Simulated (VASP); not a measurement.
# MoS2 in VASP: single point with PBEsol+D4

Aim: the single point of MoS2 with PBEsol+D4.

Program: VASP 6.6.1. These are calculated values, not measurements. Logs are shortened: lines on timing, memory, paths and dates and some standing lists are left out, and cuts for length are marked.

## (1) The cell of the first run

The cell holds a slab with vacuum, 3 atoms: a = 3.151 Å, b = 3.151 Å, c = 21.320 Å, α = 90.00°, β = 90.00°, γ = 120.00°.

## (2) Single point, PBEsol+D4

INCAR reads:

```
  PREC = Accurate
  ENCUT = 400
  EDIFF = 1E-6
  ISMEAR = 0
  SIGMA = 0.04
  LREAL = F
  LASPH = T
  NELM = 120
  ALGO = Normal
  ISIF = 2
  LWAVE = F
  LCHARG = F
  LDIPOL = T
  IDIPOL = 3
  DIPOL = 0.5 0.5 0.421
  GGA = PS
  IVDW = 13
  NBANDS = 20
  GGA_COMPAT = F
  NELMDL = -8
```

KPOINTS reads:

```
Automatic mesh
0
Gamma
  12 12 1
```

POSCAR reads:

```
MoS2
1.0
    3.1513997413      0.0000000000      0.0000000000
   -1.5756998707      2.7291922334      0.0000000000
    0.0000000000      0.0000000000     21.3200000000
S Mo
2 1
Direct
    0.6666666667      0.3333333333      0.3484606499
    0.6666666667      0.3333333333      0.4940517006
    0.3333333333      0.6666666667      0.4212474165
```

Potentials or basis: VASP PAW PBE potentials, release 64 (S, Mo_sv).

The run is started by

```sh
$ cat potpaw_PBE.64/S/POTCAR potpaw_PBE.64/Mo_sv/POTCAR > POTCAR
$ mpirun -np 1 vasp_std > vasp.out
```

OUTCAR:

```text
PREC = Accurate
   ENCUT = 400
   EDIFF = 1E-6
   ISMEAR = 0
   LREAL = F
   LASPH = T
   NELM = 120
   ISIF = 2
   GGA = PS
   IVDW = 13
   NELMDL = -8

 ion  position               nearest neighbor table
   1  0.667  0.333  0.348-   3 2.39   3 2.39   3 2.39
   2  0.667  0.333  0.494-   3 2.39   3 2.39   3 2.39
   3  0.333  0.667  0.421-   1 2.39   1 2.39   1 2.39   2 2.39   2 2.39   2 2.39

  LATTYP: Found a hexagonal cell.
 ALAT       =     3.1513997413
 C/A-ratio  =     6.7652477471

  Lattice vectors:

 A1 = (   3.1513997413,   0.0000000000,   0.0000000000)
 A2 = (  -1.5756998707,   2.7291922334,   0.0000000000)
 A3 = (   0.0000000000,   0.0000000000,  21.3200000000)

Analysis of symmetry for initial positions (statically):
=====================================================================
 Subroutine PRICEL returns:
 Original cell was already a primitive cell.

 Routine SETGRP: Setting up the symmetry group for a
 hexagonal supercell.

 Subroutine GETGRP returns: Found  6 space group operations
 (whereof  6 operations were pure point group operations)
 out of a pool of 24 trial point group operations.

The static configuration has the point symmetry C_3v.

Analysis of symmetry for dynamics (positions and initial velocities):
=====================================================================
 Subroutine PRICEL returns:
 Original cell was already a primitive cell.

 Routine SETGRP: Setting up the symmetry group for a
 hexagonal supercell.

 Subroutine GETGRP returns: Found  6 space group operations
 (whereof  6 operations were pure point group operations)
 out of a pool of 24 trial point group operations.

The dynamic configuration has the point symmetry C_3v.

 Subroutine INISYM returns: Found  6 space group operations
 (whereof  6 operations are pure point group operations),
 and found     1 'primitive' translations

----------------------------------------------------------------------------------------

                                     Primitive cell

  volume of cell :     183.3685

  direct lattice vectors                    reciprocal lattice vectors
     3.151399741  0.000000000  0.000000000     0.317319313  0.183204391  0.000000000
    -1.575699871  2.729192233  0.000000000     0.000000000  0.366408781  0.000000000
     0.000000000  0.000000000 21.320000000     0.000000000  0.000000000  0.046904315

  length of vectors
     3.151399741  3.151399741 21.320000000     0.366408781  0.366408781  0.046904315

  position of ions in fractional coordinates (direct lattice)
     0.666666667  0.333333333  0.348460650
     0.666666667  0.333333333  0.494051701
     0.333333333  0.666666667  0.421247417

  ion indices of the primitive-cell ions
   primitive index   ion index
                 1           1
                 2           2
                 3           3

----------------------------------------------------------------------------------------

 KPOINTS: Automatic mesh

Automatic generation of k-mesh.
 Grid dimensions read from file:
 generate k-points for:   12   12    1

 Generating k-lattice:

  Cartesian coordinates                     Fractional coordinates (reciprocal lattice)
     0.026443276  0.015267033  0.000000000     0.083333333 -0.000000000  0.000000000
     0.000000000  0.030534065  0.000000000     0.000000000  0.083333333  0.000000000
     0.000000000  0.000000000  0.046904315     0.000000000  0.000000000  1.000000000

  Length of vectors
     0.030534065  0.030534065  0.046904315

  Shift w.r.t. Gamma in fractional coordinates (k-lattice)
     0.000000000  0.000000000  0.000000000

 Subroutine IBZKPT returns following result:
 ===========================================

 Found     19 irreducible k-points:

 Following reciprocal coordinates:
            Coordinates               Weight
  0.000000  0.000000  0.000000      1.000000
  0.083333  0.000000  0.000000      6.000000
  0.166667  0.000000  0.000000      6.000000
  0.250000  0.000000  0.000000      6.000000
  0.333333  0.000000  0.000000      6.000000
  0.416667  0.000000  0.000000      6.000000
[... 11 lines left out ...]
  0.333333  0.250000  0.000000     12.000000
  0.333333  0.333333  0.000000      2.000000
   k-points           NKPTS =     19   k-points in BZ     NKDIM =     19   number of bands    NBANDS=     20
   number of dos      NEDOS =    301   number of ions     NIONS =      3
   total plane-waves  NPLWV =  80640
   dimension x,y,z NGX =    24 NGY =   24 NGZ =  140
   dimension x,y,z NGXF=    48 NGYF=   48 NGZF=  280
   ions per type =               2   1
   NGX,Y,Z   is equivalent  to a cutoff of  12.66, 12.66, 10.92 a.u.
   NGXF,Y,Z  is equivalent  to a cutoff of  25.32, 25.32, 21.83 a.u.
 SYSTEM =  unknown system
   PREC   = accura    normal or accurate (medium, high low for compatibility)
   ISTART =      0    job   : 0-new  1-cont  2-samecut
   ICHARG =      2    charge: 1-file 2-atom 10-const
   ISPIN  =      1    spin polarized calculation?
   LNONCOLLINEAR =      F non collinear calculations
   LSORBIT =      F    spin-orbit coupling
   LASPH  =      T    aspherical Exc in radial PAW
   ENCUT  =  400.0 eV  29.40 Ry    5.42 a.u.   5.14  5.14 34.77*2*pi/ulx,y,z
   NELM   =    120;   NELMIN=  2; NELMDL= -8     # of ELM steps
   EDIFF  = 0.1E-05   stopping-criterion for ELM
   LREAL  =      F    real-space projection
   EDIFFG = 0.1E-04   stopping-criterion for IOM
   NSW    =      0    number of steps for IOM
   IBRION =     -1    ionic relax: 0-MD 1-quasi-New 2-CG
   NFREE  =      0    steps in history (QN), initial steepest desc. (CG)
   ISIF   =      2    stress and relaxation
   ISYM   =      2    0-nonsym 1-usesym 2-fastsym
   POTIM  = 0.5000    time-step for ionic-motion
   TEBEG  =    0.0;   TEEND  =   0.0 temperature during run
   PSTRESS=    0.0 pullay stress
   NELECT =      26.0000    total number of electrons
   NUPDOWN=      -1.0000    fix difference up-down
   EMIN   =  10.00;   EMAX   =-10.00  energy-range for DOS
   EFERMI =   0.00;   METHOD = LEGACY
   ISMEAR =     0;   SIGMA  =   0.04  broadening in eV -4-tet -1-fermi 0-gaus
   EFERMI_NEDOS =   21; number of points for ismear=-14 and -15
   IALGO  =     38    algorithm
   IMIX   =      4    mixing-type and parameters
     AMIX     =   0.40;   BMIX     =  1.00
     AMIX_MAG =   1.60;   BMIX_MAG =  1.00
  volume/ion in A,a.u.               =      61.12       412.48
  Fermi-wavevector in a.u.,A,eV,Ry     =   0.853672  1.613206  9.915324  0.728756
  Thomas-Fermi vector in A             =   1.970150
   LORBIT       =      0    0 simple, 1 ext, 2 COOP (PROOUT), +10 PAW based schemes
   GGA     = PS    functional components
   LHFCALC =     F    Hartree Fock is set to
   AEXX    =    0.0000 exact exchange contribution
   IVDW    =    13    specifies the selected vdW correction
   LEPSILON=     F    determine dielectric tensor
   LRPA    =     F    only Hartree local field effects (RPA)
 non-spin polarized calculation
 Gauss-broadening in eV      SIGMA  =   0.04
  energy-cutoff  :      400.00
  volume of cell :      183.37
 maximum number of plane-waves:      3355
 NGX is ok and might be reduce to    24
   NGX = 11   NGY = 11   NGZ = 69

 dipolmoment           0.000000      0.000000      0.000034 electrons x Angstroem

 number of electron      26.0000000 magnetization

 dipolmoment           0.000000      0.000000     -0.000023 electrons x Angstroem

 Free energy of the ion-electron system (eV)
  ---------------------------------------------------
  ext. energy  EPLUGINS =         0.00000000
  ---------------------------------------------------
  free energy    TOTEN  =       -23.42187529 eV

  energy without entropy =      -23.42187529  energy(sigma->0) =      -23.42187529

 E-fermi :  -1.9266     XC(G=0):  -3.6499

 val. band max:       -2.2552007176   @ k =   0.3333   0.3333   0.0000
 cond. band min:      -0.4900591161   @ k =   0.3333   0.3333   0.0000
 fundamental gap:      1.7651416015
 Fermi energy:        -1.9266435488

 k-point     1 :       0.0000    0.0000    0.0000
  band No.  band energies     occupation
      1     -62.9487      2.00000
      2     -37.1572      2.00000
      3     -36.9076      2.00000
      4     -36.9076      2.00000
      5     -16.4465      2.00000
      6     -15.0703      2.00000
[... 12 lines left out ...]
     19       3.4544      0.00000
     20       3.8903      0.00000

 k-point     2 :       0.0833    0.0000    0.0000
  band No.  band energies     occupation
      1     -62.9458      2.00000
      2     -37.1516      2.00000
      3     -36.9364      2.00000
      4     -36.9141      2.00000
      5     -16.3380      2.00000
      6     -15.0267      2.00000
[... 12 lines left out ...]
     19       3.5927      0.00000
     20       4.1051      0.00000

 k-point     3 :       0.1667    0.0000    0.0000
  band No.  band energies     occupation
      1     -62.9378      2.00000
      2     -37.1360      2.00000
      3     -37.0150      2.00000
      4     -36.9319      2.00000
      5     -16.0294      2.00000
      6     -14.9031      2.00000
[... 12 lines left out ...]
     19       3.9958      0.00000
     20       4.5397      0.00000

 k-point     4 :       0.2500    0.0000    0.0000
  band No.  band energies     occupation
      1     -62.9269      2.00000
      2     -37.1208      2.00000
      3     -37.1145      2.00000
      4     -36.9562      2.00000
      5     -15.5718      2.00000
      6     -14.7212      2.00000
[... 314 lines left out ...]
 k-point    18 :       0.3333    0.2500    0.0000
  band No.  band energies     occupation
      1     -62.9010      2.00000
      2     -37.2555      2.00000
      3     -37.1264      2.00000
      4     -37.0637      2.00000
      5     -14.2462      2.00000
      6     -14.1670      2.00000
[... 12 lines left out ...]
     19       6.0404      0.00000
     20       7.1302      0.00000

 k-point    19 :       0.3333    0.3333    0.0000
  band No.  band energies     occupation
      1     -62.8996      2.00000
      2     -37.2244      2.00000
      3     -37.1752      2.00000
      4     -37.0608      2.00000
      5     -14.1615      2.00000
      6     -14.1232      2.00000
[... 12 lines left out ...]
     19       5.4056      0.00000
     20       7.4241      0.00000

------------------------ aborting loop because EDIFF is reached ----------------------------------------

 vacuum level on the upper side and lower side of the slab       (xc-potential included)        -0.206        -0.205

  DFT-D4 for vdW energy calculation

  Edisp (eV):   -0.50713

  FORCE on cell =-STRESS in cart. coord.  units (eV):
  Direction    XX          YY          ZZ          XY          YZ          ZX
  --------------------------------------------------------------------------------------
  -------------------------------------------------------------------------------------
  Total      -0.85909    -0.85909    -0.09186     0.00000     0.00000    -0.00000
  in kB      -7.50625    -7.50625    -0.80262     0.00000     0.00000    -0.00000
  external pressure =       -5.27 kB  Pullay stress =        0.00 kB

 VOLUME and BASIS-vectors are now :
 -----------------------------------------------------------------------------
  energy-cutoff  :      400.00
  volume of cell :      183.37
      direct lattice vectors                 reciprocal lattice vectors
     3.151399741  0.000000000  0.000000000     0.317319313  0.183204391  0.000000000
    -1.575699871  2.729192233  0.000000000     0.000000000  0.366408781  0.000000000
     0.000000000  0.000000000 21.320000000     0.000000000  0.000000000  0.046904315

 POSITION                                       TOTAL-FORCE (eV/Angst)
 -----------------------------------------------------------------------------------
      1.57570      0.90973      7.42918        -0.000000      0.000000     -0.007647
      1.57570      0.90973     10.53318        -0.000000      0.000000      0.001639
     -0.00000      1.81946      8.98099         0.000000     -0.000000      0.006008
 -----------------------------------------------------------------------------------
    total drift:                                0.000000     -0.000000      0.000074

  FREE ENERGIE OF THE ION-ELECTRON SYSTEM (eV)
  ---------------------------------------------------
  free  energy   TOTEN  =       -23.9290032705 eV

  energy  without entropy=      -23.9290032705  energy(sigma->0) =      -23.92900327

 vacuum level on the upper side and lower side of the slab         3.509         3.508
```

Wall time 2.3 min (1 thread of Intel Xeon (Emerald Rapids), shared host); peak memory 0.27 GiB.

What came out:

| Property | Result |
| --- | --- |
| Free energy | -23.9290 eV |
| Largest force | 0.008 eV/Å |
| Band gap on the k mesh | 1.77 eV |
| Dispersion energy per atom | -0.169 eV |

Forces in eV/Å, atoms in the order of the input:
```
S    0.000  0.000 -0.008
S    0.000  0.000  0.002
Mo   0.000  0.000  0.006
```

Caveat: the PAW data sets were made with another functional, which shifts forces and pressure a little.
